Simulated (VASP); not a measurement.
Input of a VASP 6.6.1 run:

Contents of INCAR:

```
SYSTEM = C
PREC = Accurate
ENCUT = 600
EDIFF = 1E-7
ISMEAR = 0
SIGMA = 0.01
LREAL = .FALSE.
LASPH = .TRUE.
NELM = 120
ALGO = Normal
ISIF = 3
LWAVE = .FALSE.
LCHARG = .FALSE.
GGA = PE
IBRION = 2
NSW = 80
EDIFFG = -0.002
GGA_COMPAT = .FALSE.
NELMIN = 4
```

KPOINTS

```
Automatic mesh
0
G
  10 10 10
  0 0 0
```

POSCAR

```
C
1.0
    0.0000000000      1.7835000000      1.7835000000
    1.7835000000      0.0000000000      1.7835000000
    1.7835000000      1.7835000000      0.0000000000
C
2
Direct
    0.0000000000      0.0000000000      0.0000000000
    0.2500000000      0.2500000000      0.2500000000
```

Potentials or basis: VASP PAW PBE potentials, release 64 (C).

Run with:

```console
$ cat potpaw_PBE.64/C/POTCAR > POTCAR
$ mpirun -np 1 vasp_std > vasp.out
```

(1) Estimate the band gap on the k mesh.

(2) Predict the relaxed cell.

(3) What does it give for the space group after relaxing (to 0.1 Å)?

Results:

(1) 4.16 eV (least direct gap 5.58 eV).

(2) a = 2.525 Å, b = 2.525 Å, c = 2.525 Å, α = 60.00°, β = 60.00°, γ = 60.00°.

(3) Fd-3m (No. 227).

Run time: the PBE cell relaxation behind this (2 atoms in its input) took 6.1 s (wall time) on one MPI rank of Intel Xeon 8481C. The host was shared with other jobs, which can slow a run.
